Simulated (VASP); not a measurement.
Input of a VASP 6.6.1 run:

File INCAR:

```
SYSTEM = LaBe2
PREC     = Accurate       ! precision mode
ENCUT    = 600            ! plane-wave cutoff, eV
EDIFF    = 1E-6           ! SCF threshold, eV
ISMEAR   = 0              ! smearing method
SIGMA    = 0.2            ! smearing width, eV
LREAL    = .False.        ! projectors in reciprocal space
LASPH    = .True.         ! aspherical terms in the spheres
NELM     = 200            ! most SCF steps
ALGO     = Normal         ! electronic algorithm
ISIF     = 2              ! what is computed and relaxed
LWAVE    = .False.        ! write WAVECAR
LCHARG   = .False.        ! write CHGCAR
GGA      = PE             ! functional
NBANDS   = 14             ! bands
GGA_COMPAT= .False.      
LMAXMIX  = 6              ! l up to which the mixer works
```

File KPOINTS:

```
Automatic mesh
0
Gamma
  6 6 6
  0 0 0
```

Contents of POSCAR:

```
LaBe2
1.0
   -2.8039614878      1.9994962485      2.8077141921
    2.8039614878     -1.9994962485      2.8077141921
    2.8039614878      1.9994962485     -2.8077141921
La Be
1 2
Direct
    0.0000000000      0.5000000000      0.5000000000
    0.2500942544      0.0000000000      0.2500942544
    0.7499057456      0.0000000000      0.7499057456
```

Potentials or basis: VASP PAW PBE potentials, release 64 (La, Be).

The run is started by

```sh
$ cat potpaw_PBE.64/La/POTCAR potpaw_PBE.64/Be/POTCAR > POTCAR
$ mpirun -np 1 vasp_std > vasp.out
```

(1) Predict the band gap on the k mesh.

(2) Estimate the largest force.

(3) Estimate the pressure.

Results:

(1) zero (an odd number of electrons rules out a gap without spin polarisation).

(2) 0.006 eV/Å.

(3) 0.1 GPa.

Caveat: spin-orbit coupling is left out, which moves the levels of the heavy elements.

Cost: the PBE single point behind this (3 atoms in its input) took 37 s of wall time on one MPI rank of Intel Xeon 8481C. The host was shared with other jobs, which can slow a run.
